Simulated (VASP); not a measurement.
# CsPbCl3 (Pm-3m) in VASP: single point with LDA

Aim: the single point of CsPbCl3 with LDA.

Everything below comes from runs of VASP 6.6.1. Logs are shortened: lines on timing, memory, paths and dates and some standing lists are left out, and cuts for length are marked.

### 1 The cell of the first run

It takes space group Pm-3m (No. 221, cubic). Conventional cell: a = 5.605 Å, b = 5.605 Å, c = 5.605 Å, α = 90.00°, β = 90.00°, γ = 90.00°. Within 5.2 Å of Cs (site symmetry m-3m) lie 12 Cl at 3.96 Å and 8 Pb at 4.85 Å. Pb (site symmetry m-3m) has 6 Cl at 2.80 Å within 3.7 Å. Within 3.7 Å of Cl (site symmetry 4/mmm) lie 2 Pb at 2.80 Å.

### 2 Single point, LDA

File INCAR:

```
ALGO = Normal
EDIFF = 1E-6
ENCUT = 500
GGA = CA
GGA_COMPAT = F
ISIF = 2
ISMEAR = 0
LASPH = T
LCHARG = F
LREAL = F
LWAVE = F
NBANDS = 30
NELM = 120
PREC = Accurate
SIGMA = 0.1
```

File KPOINTS:

```
k-points
0
Gamma
  4 4 4
```

File POSCAR:

```
CsPbCl3
1.0
    5.6050000000      0.0000000000      0.0000000000
    0.0000000000      5.6050000000      0.0000000000
    0.0000000000      0.0000000000      5.6050000000
Cs Pb Cl
1 1 3
Direct
    0.0000000000      0.0000000000      0.0000000000
    0.5000000000      0.5000000000      0.5000000000
    0.0000000000      0.5000000000      0.5000000000
    0.5000000000      0.0000000000      0.5000000000
    0.5000000000      0.5000000000      0.0000000000
```

Potentials or basis: VASP PAW LDA potentials, release 64 (Cs_sv, Pb_d, Cl).

The run is started by

```console
$ cat potpaw_LDA.64/Cs_sv/POTCAR potpaw_LDA.64/Pb_d/POTCAR potpaw_LDA.64/Cl/POTCAR > POTCAR
$ mpirun -np 1 vasp_std > vasp.out
```

OUTCAR:

```text
EDIFF = 1E-6
   ENCUT = 500
   GGA = CA
   ISIF = 2
   ISMEAR = 0
   LASPH = T
   LREAL = F
   NELM = 120
   PREC = Accurate

 ion  position               nearest neighbor table
   1  0.000  0.000  0.000-
   2  0.500  0.500  0.500-   3 2.80   4 2.80   5 2.80   5 2.80   4 2.80   3 2.80
   3  0.000  0.500  0.500-   2 2.80   2 2.80
   4  0.500  0.000  0.500-   2 2.80   2 2.80
   5  0.500  0.500  0.000-   2 2.80   2 2.80

  LATTYP: Found a simple cubic cell.
 ALAT       =     5.6050000000

  Lattice vectors:

 A1 = (   5.6050000000,   0.0000000000,   0.0000000000)
 A2 = (   0.0000000000,   5.6050000000,   0.0000000000)
 A3 = (   0.0000000000,   0.0000000000,   5.6050000000)

Analysis of symmetry for initial positions (statically):
=====================================================================
 Subroutine PRICEL returns:
 Original cell was already a primitive cell.

 Routine SETGRP: Setting up the symmetry group for a
 simple cubic supercell.

 Subroutine GETGRP returns: Found 48 space group operations
 (whereof 48 operations were pure point group operations)
 out of a pool of 48 trial point group operations.

The static configuration has the point symmetry O_h .

Analysis of symmetry for dynamics (positions and initial velocities):
=====================================================================
 Subroutine PRICEL returns:
 Original cell was already a primitive cell.

 Routine SETGRP: Setting up the symmetry group for a
 simple cubic supercell.

 Subroutine GETGRP returns: Found 48 space group operations
 (whereof 48 operations were pure point group operations)
 out of a pool of 48 trial point group operations.

The dynamic configuration has the point symmetry O_h .

 Subroutine INISYM returns: Found 48 space group operations
 (whereof 48 operations are pure point group operations),
 and found     1 'primitive' translations

----------------------------------------------------------------------------------------

                                     Primitive cell

  volume of cell :     176.0868

  direct lattice vectors                    reciprocal lattice vectors
     5.605000000  0.000000000  0.000000000     0.178412132  0.000000000  0.000000000
     0.000000000  5.605000000  0.000000000     0.000000000  0.178412132  0.000000000
     0.000000000  0.000000000  5.605000000     0.000000000  0.000000000  0.178412132

  length of vectors
     5.605000000  5.605000000  5.605000000     0.178412132  0.178412132  0.178412132

  position of ions in fractional coordinates (direct lattice)
     0.000000000  0.000000000  0.000000000
     0.500000000  0.500000000  0.500000000
     0.000000000  0.500000000  0.500000000
     0.500000000  0.000000000  0.500000000
     0.500000000  0.500000000  0.000000000

  ion indices of the primitive-cell ions
   primitive index   ion index
                 1           1
                 2           2
                 3           3
                 4           4
                 5           5

----------------------------------------------------------------------------------------

 KPOINTS: k-points

Automatic generation of k-mesh.
 Grid dimensions read from file:
 generate k-points for:    4    4    4

 Generating k-lattice:

  Cartesian coordinates                     Fractional coordinates (reciprocal lattice)
     0.044603033  0.000000000  0.000000000     0.250000000  0.000000000  0.000000000
     0.000000000  0.044603033  0.000000000     0.000000000  0.250000000  0.000000000
     0.000000000  0.000000000  0.044603033     0.000000000  0.000000000  0.250000000

  Length of vectors
     0.044603033  0.044603033  0.044603033

  Shift w.r.t. Gamma in fractional coordinates (k-lattice)
     0.000000000  0.000000000  0.000000000

 Subroutine IBZKPT returns following result:
 ===========================================

 Found     10 irreducible k-points:

 Following reciprocal coordinates:
            Coordinates               Weight
  0.000000  0.000000  0.000000      1.000000
  0.250000  0.000000  0.000000      6.000000
  0.500000  0.000000  0.000000      3.000000
  0.250000  0.250000  0.000000     12.000000
  0.500000  0.250000  0.000000     12.000000
  0.500000  0.500000  0.000000      3.000000
  0.250000  0.250000  0.250000      8.000000
  0.500000  0.250000  0.250000     12.000000
  0.500000  0.500000  0.250000      6.000000
  0.500000  0.500000  0.500000      1.000000
   k-points           NKPTS =     10   k-points in BZ     NKDIM =     10   number of bands    NBANDS=     30
   number of dos      NEDOS =    301   number of ions     NIONS =      5
   total plane-waves  NPLWV =  74088
   dimension x,y,z NGX =    42 NGY =   42 NGZ =   42
   dimension x,y,z NGXF=    84 NGYF=   84 NGZF=   84
   ions per type =               1   1   3
   NGX,Y,Z   is equivalent  to a cutoff of  12.46, 12.46, 12.46 a.u.
   NGXF,Y,Z  is equivalent  to a cutoff of  24.91, 24.91, 24.91 a.u.
 SYSTEM =  unknown system
   PREC   = accura    normal or accurate (medium, high low for compatibility)
   ISTART =      0    job   : 0-new  1-cont  2-samecut
   ICHARG =      2    charge: 1-file 2-atom 10-const
   ISPIN  =      1    spin polarized calculation?
   LNONCOLLINEAR =      F non collinear calculations
   LSORBIT =      F    spin-orbit coupling
   LASPH  =      T    aspherical Exc in radial PAW
   ENCUT  =  500.0 eV  36.75 Ry    6.06 a.u.  10.22 10.22 10.22*2*pi/ulx,y,z
   NELM   =    120;   NELMIN=  2; NELMDL= -5     # of ELM steps
   EDIFF  = 0.1E-05   stopping-criterion for ELM
   LREAL  =      F    real-space projection
   EDIFFG = 0.1E-04   stopping-criterion for IOM
   NSW    =      0    number of steps for IOM
   IBRION =     -1    ionic relax: 0-MD 1-quasi-New 2-CG
   NFREE  =      0    steps in history (QN), initial steepest desc. (CG)
   ISIF   =      2    stress and relaxation
   ISYM   =      2    0-nonsym 1-usesym 2-fastsym
   POTIM  = 0.5000    time-step for ionic-motion
   TEBEG  =    0.0;   TEEND  =   0.0 temperature during run
   PSTRESS=    0.0 pullay stress
   NELECT =      44.0000    total number of electrons
   NUPDOWN=      -1.0000    fix difference up-down
   EMIN   =  10.00;   EMAX   =-10.00  energy-range for DOS
   EFERMI =   0.00;   METHOD = LEGACY
   ISMEAR =     0;   SIGMA  =   0.10  broadening in eV -4-tet -1-fermi 0-gaus
   EFERMI_NEDOS =   21; number of points for ismear=-14 and -15
   IALGO  =     38    algorithm
   IMIX   =      4    mixing-type and parameters
     AMIX     =   0.40;   BMIX     =  1.00
     AMIX_MAG =   1.60;   BMIX_MAG =  1.00
  volume/ion in A,a.u.               =      35.22       237.66
  Fermi-wavevector in a.u.,A,eV,Ry     =   1.031138  1.948568 14.466333  1.063245
  Thomas-Fermi vector in A             =   2.165271
   LORBIT       =      0    0 simple, 1 ext, 2 COOP (PROOUT), +10 PAW based schemes
   GGA     = CA    functional components
   LHFCALC =     F    Hartree Fock is set to
   AEXX    =    0.0000 exact exchange contribution
   IVDW    =     0    specifies the selected vdW correction
   LEPSILON=     F    determine dielectric tensor
   LRPA    =     F    only Hartree local field effects (RPA)
 non-spin polarized calculation
 Gauss-broadening in eV      SIGMA  =   0.10
  energy-cutoff  :      500.00
  volume of cell :      176.09
 maximum number of plane-waves:      4492
 NGX is ok and might be reduce to    42

 number of electron      44.0000000 magnetization

 Free energy of the ion-electron system (eV)
  ---------------------------------------------------
  ext. energy  EPLUGINS =         0.00000000
  ---------------------------------------------------
  free energy    TOTEN  =       -19.37698916 eV

  energy without entropy =      -19.37698916  energy(sigma->0) =      -19.37698916

 E-fermi :   2.0633     XC(G=0):  -8.2813

 val. band max:        1.5754935805   @ k =   0.5000   0.5000   0.5000
 cond. band min:       3.2816468719   @ k =   0.5000   0.5000   0.5000
 fundamental gap:      1.7061532915
 Fermi energy:         2.0633189251

 k-point     1 :       0.0000    0.0000    0.0000
  band No.  band energies     occupation
      1     -19.6980      2.00000
      2     -15.2228      2.00000
      3     -15.2228      2.00000
      4     -14.9736      2.00000
      5     -14.9736      2.00000
      6     -14.9736      2.00000
[... 22 lines left out ...]
     29       7.5824      0.00000
     30       7.5824      0.00000

 k-point     2 :       0.2500    0.0000    0.0000
  band No.  band energies     occupation
      1     -19.6968      2.00000
      2     -15.2227      2.00000
      3     -15.1729      2.00000
      4     -14.9744      2.00000
      5     -14.9744      2.00000
      6     -14.9736      2.00000
[... 22 lines left out ...]
     29       6.7592      0.00000
     30       7.7143      0.00000

 k-point     3 :       0.5000    0.0000    0.0000
  band No.  band energies     occupation
      1     -19.6956      2.00000
      2     -15.2226      2.00000
      3     -15.1211      2.00000
      4     -14.9751      2.00000
      5     -14.9751      2.00000
      6     -14.9736      2.00000
[... 22 lines left out ...]
     29       7.1067      0.00000
     30       8.2468      0.00000

 k-point     4 :       0.2500    0.2500    0.0000
  band No.  band energies     occupation
      1     -19.6957      2.00000
      2     -15.1988      2.00000
      3     -15.1441      2.00000
      4     -14.9751      2.00000
      5     -14.9743      2.00000
      6     -14.9743      2.00000
[... 22 lines left out ...]
     29       7.0753      0.00000
     30       7.6624      0.00000

 k-point     5 :       0.5000    0.2500    0.0000
  band No.  band energies     occupation
      1     -19.6946      2.00000
      2     -15.1924      2.00000
      3     -15.0952      2.00000
      4     -14.9759      2.00000
      5     -14.9751      2.00000
      6     -14.9743      2.00000
[... 22 lines left out ...]
     29       7.3670      0.00000
     30       7.7347      0.00000

 k-point     6 :       0.5000    0.5000    0.0000
  band No.  band energies     occupation
      1     -19.6936      2.00000
      2     -15.1760      2.00000
      3     -15.0522      2.00000
      4     -14.9767      2.00000
      5     -14.9751      2.00000
      6     -14.9751      2.00000
[... 22 lines left out ...]
     29       7.6611      0.00000
     30       7.6615      0.00000

 k-point     7 :       0.2500    0.2500    0.2500
  band No.  band energies     occupation
      1     -19.6947      2.00000
      2     -15.1440      2.00000
      3     -15.1440      2.00000
      4     -14.9751      2.00000
      5     -14.9751      2.00000
      6     -14.9751      2.00000
[... 22 lines left out ...]
     29       7.5631      0.00000
     30       7.5632      0.00000

 k-point     8 :       0.5000    0.2500    0.2500
  band No.  band energies     occupation
      1     -19.6937      2.00000
      2     -15.1439      2.00000
      3     -15.0861      2.00000
      4     -14.9759      2.00000
      5     -14.9759      2.00000
      6     -14.9751      2.00000
[... 22 lines left out ...]
     29       7.5091      0.00000
     30       7.5765      0.00000

 k-point     9 :       0.5000    0.5000    0.2500
  band No.  band energies     occupation
      1     -19.6928      2.00000
      2     -15.1163      2.00000
      3     -15.0522      2.00000
      4     -14.9767      2.00000
      5     -14.9759      2.00000
      6     -14.9759      2.00000
[... 22 lines left out ...]
     29       7.1885      0.00000
     30       7.6135      0.00000

 k-point    10 :       0.5000    0.5000    0.5000
  band No.  band energies     occupation
      1     -19.6919      2.00000
      2     -15.0522      2.00000
      3     -15.0522      2.00000
      4     -14.9767      2.00000
      5     -14.9767      2.00000
      6     -14.9767      2.00000
[... 22 lines left out ...]
     29       6.9499      0.00000
     30       8.2323      0.00000

------------------------ aborting loop because EDIFF is reached ----------------------------------------

  FORCE on cell =-STRESS in cart. coord.  units (eV):
  Direction    XX          YY          ZZ          XY          YZ          ZX
  --------------------------------------------------------------------------------------
  -------------------------------------------------------------------------------------
  Total       -1.2255344     -1.2255344     -1.2255344      0.0000000      0.0000000      0.0000000
  in kB      -11.1508825    -11.1508825    -11.1508825      0.0000000      0.0000000      0.0000000
  external PRESSURE =     -11.1508825 kB  Pullay stress =       0.0000000 kB

 VOLUME and BASIS-vectors are now :
 -----------------------------------------------------------------------------
  energy-cutoff  :      500.00
  volume of cell :      176.09
      direct lattice vectors                 reciprocal lattice vectors
     5.605000000  0.000000000  0.000000000     0.178412132  0.000000000  0.000000000
     0.000000000  5.605000000  0.000000000     0.000000000  0.178412132  0.000000000
     0.000000000  0.000000000  5.605000000     0.000000000  0.000000000  0.178412132

 POSITION                                       TOTAL-FORCE (eV/Angst)
 -----------------------------------------------------------------------------------
      0.00000      0.00000      0.00000         0.000000      0.000000      0.000000
      2.80250      2.80250      2.80250         0.000000      0.000000      0.000000
      0.00000      2.80250      2.80250         0.000000      0.000000      0.000000
      2.80250      0.00000      2.80250         0.000000      0.000000      0.000000
      2.80250      2.80250      0.00000         0.000000      0.000000      0.000000
 -----------------------------------------------------------------------------------
    total drift:                                0.000000     -0.000000     -0.000000

  FREE ENERGIE OF THE ION-ELECTRON SYSTEM (eV)
  ---------------------------------------------------
  free  energy   TOTEN  =       -19.3769891623 eV

  energy  without entropy=      -19.3769891623  energy(sigma->0) =      -19.37698916
```

Wall time 48 s (1 thread of Intel Xeon 8481C, shared host); peak memory 0.24 GiB.

What came out:

```yaml
Free_energy: -19.3770 eV
Pressure: -1.1 GPa
Band_gap_on_the_k_mesh: 1.71 eV
```

Levels at points of the mesh, in eV from the valence-band top:
```tsv
k point	band 20	band 21	band 22	band 23	band 24	band 25
(0.00, 0.00, 0.00)	-2.51	-2.51	-2.51	2.96	4.01	4.01
(0.50, 0.00, 0.00)	-2.63	-2.63	-1.69	2.84	4.38	4.96
(0.50, 0.50, 0.00)	-2.74	-2.19	-0.82	2.32	2.32	4.75
(0.50, 0.50, 0.50)	-2.18	-2.18	0.00	1.71	1.71	1.71
```

Caveat: spin-orbit coupling is left out, which moves the levels of the heavy elements. A k mesh can miss the band edges.
